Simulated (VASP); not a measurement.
# AlSn in VASP: notebook, part 2 of 2

VASP 6.6.1. Earlier steps stand in the parts before.

## (3) Single point, PBEsol (volume scaled by 1.06)

The input, INCAR:

```
SYSTEM = AlSn
  PREC = Accurate
  ENCUT = 520
  EDIFF = 1E-6
  ISMEAR = -1
  SIGMA = 0.05
  LREAL = .False.
  LASPH = .True.
  NELM = 100
  ALGO = Normal
  ISIF = 2
  LWAVE = .False.
  LCHARG = .False.
  GGA = PS
  NBANDS = 16
```

The input, KPOINTS:

```
Automatic mesh
0
Gamma
  7 7 8
  0 0 0
```

The input, POSCAR:

```
AlSn
1.0
    4.2804423157      0.0000000000      0.0000000000
   -2.1402211578      3.7069717847      0.0000000000
    0.0000000000      0.0000000000      3.3717036030
Sn Al
1 1
Direct
    0.3333333333      0.6666666667      0.5000000000
    0.0000000000      0.0000000000      0.0000000000
```

Potentials or basis: VASP PAW PBE potentials, release 64 (Sn_d, Al).

Command:

```
$ cat potpaw_PBE.64/Sn_d/POTCAR potpaw_PBE.64/Al/POTCAR > POTCAR
$ mpirun -np 1 vasp_std > vasp.out
```

OUTCAR:

```text
SYSTEM = AlSn
   PREC = Accurate
   ENCUT = 520
   EDIFF = 1E-6
   ISMEAR = -1
   LREAL = .False.
   LASPH = .True.
   NELM = 100
   ISIF = 2
   GGA = PS

 ion  position               nearest neighbor table
   1  0.333  0.667  0.500-   2 2.99   2 2.99   2 2.99   2 2.99   2 2.99   2 2.99
   2  0.000  0.000  0.000-   1 2.99   1 2.99   1 2.99   1 2.99   1 2.99   1 2.99

  LATTYP: Found a hexagonal cell.
 ALAT       =     4.2804423157
 C/A-ratio  =     0.7876998110

  Lattice vectors:

 A1 = (   4.2804423157,   0.0000000000,   0.0000000000)
 A2 = (  -2.1402211578,   3.7069717847,   0.0000000000)
 A3 = (   0.0000000000,   0.0000000000,   3.3717036030)

Analysis of symmetry for initial positions (statically):
=====================================================================
 Subroutine PRICEL returns:
 Original cell was already a primitive cell.

 Routine SETGRP: Setting up the symmetry group for a
 hexagonal supercell.

 Subroutine GETGRP returns: Found 12 space group operations
 (whereof 12 operations were pure point group operations)
 out of a pool of 24 trial point group operations.

The static configuration has the point symmetry D_3h.

[... 159 lines left out ...]

 E-fermi :   5.6970     XC(G=0):  -9.4490

 val. band max:        5.6652128287   @ k =   0.0000   0.0000   0.1250
 cond. band min:       5.7658970877   @ k =   0.0000   0.0000   0.1250
 fundamental gap:      0.1006842590
 Fermi energy:         5.6970003570

 k-point     1 :       0.0000    0.0000    0.0000
  band No.  band energies     occupation
      1     -15.4910      2.00000
      2     -15.4036      2.00000
      3     -15.4036      2.00000
      4     -15.3875      2.00000
      5     -15.3875      2.00000
      6      -4.3609      2.00000
[... 433 lines left out ...]
      3     -15.4082      2.00000
      4     -15.3960      2.00000
      5     -15.3892      2.00000
      6      -1.6319      2.00000
[... 8 lines left out ...]
     15      17.5342      0.00000
     16      17.5896      0.00000

 [... further k-points ...]

------------------------ aborting loop because EDIFF is reached ----------------------------------------

  FORCE on cell =-STRESS in cart. coord.  units (eV):
  Direction    XX          YY          ZZ          XY          YZ          ZX
  --------------------------------------------------------------------------------------
  -------------------------------------------------------------------------------------
  Total       -1.3449228     -1.3449228     -1.5372462     -0.0000000      0.0000000      0.0000000
  in kB      -40.2763964    -40.2763964    -46.0359063     -0.0000000      0.0000000      0.0000000
  external PRESSURE =     -42.1962331 kB  Pullay stress =       0.0000000 kB

 VOLUME and BASIS-vectors are now :
 -----------------------------------------------------------------------------
  energy-cutoff  :      520.00
  volume of cell :       53.50
      direct lattice vectors                 reciprocal lattice vectors
     4.280442316  0.000000000  0.000000000     0.233620716  0.134880983  0.000000000
    -2.140221158  3.706971785  0.000000000     0.000000000  0.269761967  0.000000000
     0.000000000  0.000000000  3.371703603     0.000000000  0.000000000  0.296585975

 POSITION                                       TOTAL-FORCE (eV/Angst)
 -----------------------------------------------------------------------------------
     -0.00000      2.47131      1.68585        -0.000000      0.000000      0.000000
      0.00000      0.00000      0.00000         0.000000     -0.000000      0.000000
 -----------------------------------------------------------------------------------
    total drift:                                0.000000     -0.000000     -0.000000

  FREE ENERGIE OF THE ION-ELECTRON SYSTEM (eV)
  ---------------------------------------------------
  free  energy   TOTEN  =        -7.9080051806 eV

  energy  without entropy=       -7.9045746032  energy(sigma->0) =       -7.90628989
```

OSZICAR:

```text
N       E                     dE             d eps       ncg     rms          rms(c)
DAV:   1     0.954535802415E+02    0.95454E+02   -0.78089E+03  1296   0.122E+03
DAV:   2    -0.193861214198E-01   -0.95473E+02   -0.91589E+02  1424   0.327E+02
DAV:   3    -0.775040384996E+01   -0.77310E+01   -0.76978E+01  1640   0.744E+01
DAV:   4    -0.795145272616E+01   -0.20105E+00   -0.20102E+00  1616   0.128E+01
DAV:   5    -0.796048285432E+01   -0.90301E-02   -0.90300E-02  1896   0.259E+00    0.207E+00
DAV:   6    -0.792468734904E+01    0.35796E-01   -0.23209E-02  1728   0.206E+00    0.116E+00
DAV:   7    -0.790822958094E+01    0.16458E-01   -0.23921E-02  1704   0.184E+00    0.153E-01
DAV:   8    -0.790799900284E+01    0.23058E-03   -0.21815E-03  1768   0.579E-01    0.362E-02
DAV:   9    -0.790800350212E+01   -0.44993E-05   -0.89467E-05  1712   0.832E-02    0.101E-02
DAV:  10    -0.790800465835E+01   -0.11562E-05   -0.68404E-06  1664   0.176E-02    0.544E-03
DAV:  11    -0.790800518056E+01   -0.52222E-06   -0.88606E-07  1384   0.669E-03
   1 F= -.79080052E+01 E0= -.79062899E+01  d E =-.343058E-02
```

Wall time 39 s (1 thread of Intel Xeon 8259CL, shared host); peak memory 0.19 GiB.

Results:

| Property | Result |
| --- | --- |
| Free energy | -7.9080 eV |
| Pressure | -4.2 GPa |

Levels at points of the mesh, in eV from the Fermi level:
| k point | band 4 | band 5 | band 6 | band 7 | band 8 | band 9 | band 10 | band 11 | band 12 | band 13 |
| --- | --- | --- | --- | --- | --- | --- | --- | --- | --- | --- |
| (0.00, 0.00, 0.00) | -21.08 | -21.08 | -10.06 | -0.15 | -0.15 | 0.38 | 2.52 | 3.13 | 3.13 | 5.12 |
| (0.00, 0.00, 0.50) | -21.09 | -21.04 | -7.23 | -5.91 | 2.60 | 2.60 | 3.47 | 3.52 | 3.52 | 3.86 |

Caveat: the PAW data sets were made with another functional, which shifts forces and pressure a little; spin-orbit coupling is left out, which moves the levels of the heavy elements.

## (4) Single point, PBEsol (atoms moved at random)

The input, INCAR:

```
ALGO = Fast
EDIFF = 1E-6
ENCUT = 520
GGA = PS
ISIF = 2
ISMEAR = -1
LASPH = T
LCHARG = F
LREAL = F
LWAVE = F
NBANDS = 16
NELM = 100
PREC = Accurate
SIGMA = 0.05
```

The input, KPOINTS:

```
k-points
0
Gamma
  7 7 8
```

The input, POSCAR:

```
AlSn
1.0
    4.1981056157      0.0000000000      0.0000000000
   -2.0990528078      3.6356661109      0.0000000000
    0.0000000000      0.0000000000      3.3068470000
Sn Al
1 1
Direct
    0.3314630000      0.6605900000      0.4958650000
    0.0056420000      0.0042750000     -0.0054530000
```

Command:

```
$ cat potpaw_PBE.64/Sn_d/POTCAR potpaw_PBE.64/Al/POTCAR > POTCAR
$ mpirun -np 1 vasp_std > vasp.out
```

Run time: 3.8 min. Hardware: 1 thread of Intel Xeon 8259CL, shared host; peak memory 0.28 GiB.

The run converged. Its results:

- Free energy: -7.9632 eV
- Pressure: -1.8 GPa
- Largest force: 0.143 eV/Å

Forces in eV/Å, atoms in the order of the input:
```
Sn   0.032  0.139 -0.007
Al  -0.032 -0.139  0.007
```

Stress tensor (GPa, compression positive):
```
-2.27 -0.10  0.00
-0.10 -1.47 -0.01
 0.00 -0.01 -1.70
```

Levels at points of the mesh, in eV from the Fermi level:
```tsv
k point	band 6	band 7	band 8	band 9	band 10	band 11
(0.00, 0.00, 0.00)	-10.46	-0.29	-0.13	0.69	2.60	3.03
(0.00, 0.00, 0.50)	-7.45	-6.21	2.64	2.77	3.57	3.65
```

Caveat: the cell differs from its parent crystal (atoms moved at random); the PAW data sets were made with another functional, which shifts forces and pressure a little; spin-orbit coupling is left out, which moves the levels of the heavy elements.

## (5) Single point, PBE (volume scaled by 0.94)

The input, INCAR:

```
ALGO = Normal
EDIFF = 1E-7
ENCUT = 520
GGA = PE
ISIF = 2
ISMEAR = -1
LASPH = T
LCHARG = F
LREAL = F
LWAVE = F
NBANDS = 16
NELM = 80
PREC = Accurate
SIGMA = 0.05
```

KPOINTS is that of step 4.

The input, POSCAR:

```
AlSn
1.0
    4.1124059441      0.0000000000      0.0000000000
   -2.0562029720      3.5614480182      0.0000000000
    0.0000000000      0.0000000000      3.2393413848
Sn Al
1 1
Direct
    0.3333333333      0.6666666667      0.5000000000
    0.0000000000      0.0000000000      0.0000000000
```

Command:

```
$ cat potpaw_PBE.64/Sn_d/POTCAR potpaw_PBE.64/Al/POTCAR > POTCAR
$ mpirun -np 1 vasp_std > vasp.out
```

Wall time 16 s (1 thread of Intel Xeon 8259CL, shared host); peak memory 0.18 GiB.

The run converged. Its results:

```yaml
Free_energy: -7.1656 eV
Pressure: 3.9 GPa
```

Stress tensor (GPa, compression positive):
```
3.44 0.00 0.00
0.00 3.44 0.00
0.00 0.00 4.71
```

Levels at points of the mesh, in eV from the Fermi level:
```tsv
k point	band 5	band 6	band 7	band 8	band 9	band 10	band 11	band 12
(0.00, 0.00, 0.00)	-21.28	-10.89	-0.27	-0.27	1.04	2.71	3.14	3.14
(0.00, 0.00, 0.50)	-21.22	-7.66	-6.53	2.85	2.85	3.70	3.70	4.12
```

Caveat: spin-orbit coupling is left out, which moves the levels of the heavy elements.

## (6) Single point, PBE (volume scaled by 1.04)

The input, INCAR:

```
ALGO = Fast ; EDIFF = 1E-7
ENCUT = 520 ; GGA = PE
ISIF = 2 ; ISMEAR = -1
LASPH = T ; LCHARG = F
LREAL = F ; LWAVE = F
NBANDS = 16 ; NELM = 60
PREC = Accurate ; SIGMA = 0.05
```

KPOINTS is that of step 5.

The input, POSCAR:

```
AlSn
1.0
    4.2533501828      0.0000000000      0.0000000000
   -2.1266750913      3.6835093094      0.0000000000
    0.0000000000      0.0000000000      3.3503631350
Sn Al
1 1
Direct
    0.3333333333      0.6666666667      0.5000000000
    0.0000000000      0.0000000000      0.0000000000
```

Potentials or basis: VASP PAW PBE potentials, release 64 (Sn_d, Al).

Command:

```
$ cat potpaw_PBE.64/Sn_d/POTCAR potpaw_PBE.64/Al/POTCAR > POTCAR
$ mpirun -np 1 vasp_std > vasp.out
```

Wall time 28 s (1 thread of Intel Xeon 8259CL, shared host); peak memory 0.19 GiB.

Results (log left out):

```yaml
Free_energy: -7.1937 eV
Pressure: -1.6 GPa
```

Stress tensor (GPa, compression positive):
```
-1.57  0.00  0.00
 0.00 -1.57  0.00
 0.00  0.00 -1.78
```

Levels at points of the mesh, in eV from the Fermi level:
```tsv
k point	band 5	band 6	band 7	band 8	band 9	band 10	band 11	band 12
(0.00, 0.00, 0.00)	-21.21	-10.18	-0.18	-0.18	0.48	2.54	3.12	3.12
(0.00, 0.00, 0.50)	-21.16	-7.28	-6.02	2.65	2.65	3.50	3.50	3.56
```

Caveat: spin-orbit coupling is left out, which moves the levels of the heavy elements.

## (7) Summary

```tsv
level	cell	gap on the mesh (eV)	pressure (GPa)
PBEsol	a = 4.170, b = 4.170, c = 3.285 Å, angles 90.0, 90.0, 120.0°, 2 atoms	none	-0.8
PBEsol	a = 4.280, b = 4.280, c = 3.372 Å, angles 90.0, 90.0, 120.0°, 2 atoms	none	-4.2
PBEsol	a = 4.198, b = 4.198, c = 3.307 Å, angles 90.0, 90.0, 120.0°, 2 atoms	none	-1.8
PBE	a = 4.112, b = 4.112, c = 3.239 Å, angles 90.0, 90.0, 120.0°, 2 atoms	none	3.9
PBE	a = 4.253, b = 4.253, c = 3.350 Å, angles 90.0, 90.0, 120.0°, 2 atoms	none	-1.6
```

Alike in all rows: task single point; potentials or basis VASP PAW PBE potentials, release 64 (Sn_d, Al); no spin polarisation; k mesh 7 × 7 × 8; cutoff (eV) 520; smearing fermi-dirac 0.05 eV.

Caveats: spin-orbit coupling is left out, which moves the levels of the heavy elements; the PAW data sets were made with another functional, which shifts forces and pressure a little (some runs).

Total energies depend on the potentials used, so only differences within one code and one set of settings carry meaning.
